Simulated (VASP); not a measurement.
Set up this calculation in VASP 6.6.1, as the native input.

| Quantity | Value |
| --- | --- |
| Task | single point |
| Functional | BLYP |
| Potentials or basis | VASP PAW PBE potentials, release 64 (Ni) |
| Cutoff | 520 eV |
| k mesh | 17 × 17 × 17 |
| Occupations | fermi-dirac, width 0.1 eV |
| Spin | no spin polarisation |
| Dipole correction | no |
| Further INCAR settings | ALGO = Normal; EDIFF = 1e-07; NBANDS = 11 |

The structure of Ni lies in POSCAR:

```
Ni
1.0
   -1.4584080510      1.4584080510      1.4584080510
    1.4584080510     -1.4584080510      1.4584080510
    1.4584080510      1.4584080510     -1.4584080510
Ni
1
Direct
    0.0000000000      0.0000000000      0.0000000000
```

This cell differs from its parent crystal: volume scaled by 1.08.

These files were run (other wordings do the same):

INCAR

```
SYSTEM = Ni
PREC     = Accurate       ! precision mode
ENCUT    = 520            ! plane-wave cutoff, eV
EDIFF    = 1E-7           ! SCF threshold, eV
ISMEAR   = -1             ! smearing method
SIGMA    = 0.1            ! smearing width, eV
LREAL    = .FALSE.        ! projectors in reciprocal space
LASPH    = .TRUE.         ! aspherical terms in the spheres
NELM     = 100            ! most SCF steps
ALGO     = Normal         ! electronic algorithm
ISIF     = 2              ! what is computed and relaxed
LWAVE    = .FALSE.        ! write WAVECAR
LCHARG   = .FALSE.        ! write CHGCAR
GGA      = B5             ! functional
ALDAX    = 1.0          
AGGAX    = 1.0          
AGGAC    = 1.0          
ALDAC    = 0.0          
NBANDS   = 11             ! bands
```

KPOINTS

```
Automatic mesh
0
G
  17 17 17
  0 0 0
```

Potentials or basis: VASP PAW PBE potentials, release 64 (Ni).

Run with:

```sh
$ cat potpaw_PBE.64/Ni/POTCAR > POTCAR
$ mpirun -np 1 vasp_std > vasp.out
```

Results of the run:

```json
{"Pressure": "-10.3 GPa", "Band gap on the k mesh": "zero (band 5 reaches 8.18 eV, above the bottom of band 6 at 7.35 eV)"}
```

Caveat: the PAW data sets were made with another functional, which shifts forces and pressure a little; the run has no spin polarisation.

Wall time 37 s on 1 thread of Intel Xeon 8259CL, on a shared host, peak memory 0.14 GiB.
